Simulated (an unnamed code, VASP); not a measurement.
**One calculation of AlN, two programs**

```
Al N
1.0
     0.00000    2.17105    2.17105
     2.17105    0.00000    2.17105
     2.17105    2.17105    0.00000
Al N
1 1
Cartesian
  0.0000 0.0000 0.0000
  1.0855 1.0855 1.0855
```

Alike in both runs: functional LDA; k mesh 10 × 10 × 10; occupations gaussian, width 0.02 eV; no spin polarisation.

The unnamed code relaxed the structure, and its values are those at the end. VASP's run is a single point on that final structure, the one shown.

|  | VASP | unnamed code |
| --- | --- | --- |
| version | VASP 6.6.1 | unnamed code |
| potentials or method | VASP PAW LDA potentials, release 64 (Al, N), cutoff 600 eV | scalar-relativistic, plane waves, PAW |
| valence electrons in the cell | 8 | 8 |

```tsv
	VASP	unnamed code	unnamed code less VASP
gap on the k mesh at the Fermi level (eV)	3.23	3.25	+0.019
least direct gap on the mesh (eV)	4.39	4.39	-0.008
pressure (GPa)	0.6	0.0	-0.57
```

LDA's correlation is that of Perdew and Zunger in VASP and of Perdew and Wang (1992) in the unnamed code.

Run times:

- unnamed code: 2.4 s of wall time on 2 threads of an Intel Xeon 6975P-C (Granite Rapids), started by `dft run input.yaml --threads 2 --pin off --max-ram 6144MiB --backend cpu --events-out ev --progress --plain --runs-dir out`.

Each time is that of a single run on a shared host, so it is rough. The unnamed code's time covers its whole relaxation, of 7 steps. The unnamed code was a development build. These times show the scale of the cost.
